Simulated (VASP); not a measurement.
**Au: relaxation of cell and atoms with PBEsol**

Au:

```
CELL_PARAMETERS angstrom
0.00000 2.03500 2.03500
2.03500 0.00000 2.03500
2.03500 2.03500 0.00000
ATOMIC_POSITIONS crystal
Au 0.00000 0.00000 0.00000
```

| Quantity | Value |
| --- | --- |
| Program | VASP 6.6.1 |
| Task | relaxation of cell and atoms |
| Functional | PBEsol |
| Potentials or basis | VASP PAW PBE potentials, release 64 (Au) |
| Cutoff | 500 eV |
| k mesh | 9 × 9 × 9 |
| Occupations | fermi-dirac, width 0.1 eV |
| Spin | no spin polarisation |
| Dipole correction | no |
| Further INCAR settings | ALGO = Normal; EDIFF = 1e-07; IBRION = 2; EDIFFG = -0.02; NSW = 50; ISIF = 3 |

```yaml
Relaxed_volume: 16.98 Å³/atom
Relaxed_cell: a = 2.885 Å, b = 2.885 Å, c = 2.885 Å, α = 60.00°, β = 60.00°, γ = 60.00°
Space_group_after_relaxing_to_0.1_Å: Fm-3m (No. 225)
Energy_gained_by_relaxing: 0.5 meV/atom
Ionic_steps: 3
Pressure_after_relaxing: 0.0 GPa
Band_gap_on_the_k_mesh: zero (an odd number of electrons rules out a gap without spin polarisation)
```

Step by step:
| step | energy change (eV) | largest force (eV/Å) | pressure (GPa) | volume (Å³) |
| --- | --- | --- | --- | --- |
| 1 | 0.0000 | 0.0000 | 1.31 | 16.85 |
| 2 | 0.0010 | 0.0000 | -2.13 | 17.19 |
| 3 | -0.0005 | 0.0000 | 0.00 | 16.98 |

Final structure:
```cif
data_structure
_symmetry_space_group_name_H-M 'P 1'
_symmetry_Int_Tables_number 1
_cell_length_a 2.8849
_cell_length_b 2.8849
_cell_length_c 2.8849
_cell_angle_alpha 60.000
_cell_angle_beta 60.000
_cell_angle_gamma 60.000
_cell_volume 16.98
loop_
_atom_site_label
_atom_site_type_symbol
_atom_site_fract_x
_atom_site_fract_y
_atom_site_fract_z
_atom_site_occupancy
Au1 Au 0.00000 0.00000 0.00000 1
```

Levels at points of the mesh, in eV from the Fermi level:
| k point | band 4 | band 5 | band 6 | band 7 | band 8 | band 9 |
| --- | --- | --- | --- | --- | --- | --- |
| (0.00, 0.00, 0.00) | -4.66 | -3.12 | -3.12 | 14.53 | 18.54 | 18.54 |

Run time: 12 s on 1 thread of Intel Xeon 8481C (shared host), peak memory 0.14 GiB.

Caveat: the PAW data sets were made with another functional, which shifts forces and pressure a little; spin-orbit coupling is left out, which moves the levels of the heavy elements. Zero-point motion and thermal expansion aren't in these numbers.
